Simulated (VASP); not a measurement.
Input of a VASP 6.6.1 run:

Contents of INCAR:

```
SYSTEM = Si3N4
PREC = Accurate
ENCUT = 520
EDIFF = 1E-6
ISMEAR = -1
SIGMA = 0.02
LREAL = .False.
LASPH = .True.
NELM = 100
ALGO = Normal
ISIF = 2
LWAVE = .False.
LCHARG = .False.
GGA = PE
NBANDS = 45
```

File KPOINTS:

```
Automatic mesh
0
Gamma
  4 4 9
  0 0 0
```

POSCAR

```
Si3N4
1.0
    7.7172351789      0.0000000000      0.0000000000
   -3.8586175894      6.6833217119      0.0000000000
    0.0000000000      0.0000000000      2.9517386071
Si N
6 8
Direct
    0.1760365599      0.7700689974      0.2500000000
    0.4059675624      0.1760365599      0.7500000000
    0.2299310026      0.4059675624      0.2500000000
    0.8239634401      0.2299310026      0.7500000000
    0.5940324376      0.8239634401      0.2500000000
    0.7700689974      0.5940324376      0.7500000000
    0.3333333333      0.6666666667      0.2500000000
    0.6666666667      0.3333333333      0.7500000000
    0.3302741296      0.0321363699      0.2500000000
    0.2981377597      0.3302741296      0.7500000000
    0.9678636301      0.2981377597      0.2500000000
    0.6697258704      0.9678636301      0.7500000000
    0.7018622403      0.6697258704      0.2500000000
    0.0321363699      0.7018622403      0.7500000000
```

Potentials or basis: VASP PAW PBE potentials, release 64 (Si, N).

Run with:

```sh
$ cat potpaw_PBE.64/Si/POTCAR potpaw_PBE.64/N/POTCAR > POTCAR
$ mpirun -np 1 vasp_std > vasp.out
```

**Question.** What does it give for the largest force?

**Answer.** 0.021 eV/Å.

**Question.** Estimate the band gap on the k mesh.

**Answer.** 4.15 eV (least direct gap 4.33 eV).

Stress tensor (GPa, compression positive):
```
-5.03  0.00  0.00
 0.00 -5.03  0.00
 0.00  0.00 -5.95
```

Caveat: the cell stands under tension. A k mesh can miss the band edges.

Cost: the PBE single point behind this (14 atoms in its input) took 2.4 min of wall time on one MPI rank of Intel Xeon 8481C. The host was shared with other jobs.
